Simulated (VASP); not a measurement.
The system is InP.

```xyz
2
Lattice="4.0128 0.0000 0.0000 0.0000 5.6750 0.0000 2.0064 2.8375 2.1537" Properties=species:S:1:pos:R:3 pbc="T T T"
P     0.0000    2.7981    0.0000
In    2.0064    4.2957    0.0000
```

Base run:

| Item | Value |
| --- | --- |
| Program | VASP 6.6.1 |
| Functional | r2SCAN |
| Potentials or basis | VASP PAW PBE potentials, release 64 (P, In_d) |
| Cutoff | 550 eV |
| k mesh | 9 × 6 × 16 |
| Occupations | gaussian, width 0.02 eV |
| Spin | no spin polarisation |

Its results: band gap on the k mesh 1.00 eV; pressure 3.5 GPa; largest force 0.007 eV/Å.

**Question.** The run is repeated on the same cell with these changes: functional from r2SCAN to RPBE; cutoff from 550 eV to 500 eV. What comes out?

**Answer.** Band gap on the k mesh 0.69 eV; pressure 7.1 GPa; largest force 0.031 eV/Å.

Caveats: the cell stands under pressure; the PAW data sets were made with another functional, which shifts forces and pressure a little; spin-orbit coupling is left out, which moves the levels of the heavy elements; an odd mesh through Γ misses points on the zone boundary, where band edges can lie.

Wall-clock times with 2 atoms in the input: RPBE single point, 13 min; r2SCAN single point, 34 min. They ran on one MPI rank of Intel Xeon 8259CL. Launch command: `mpirun -np 1 vasp_std > vasp.out`. This isn't a like-for-like benchmark. The hosts were shared with other jobs, which can slow a run.
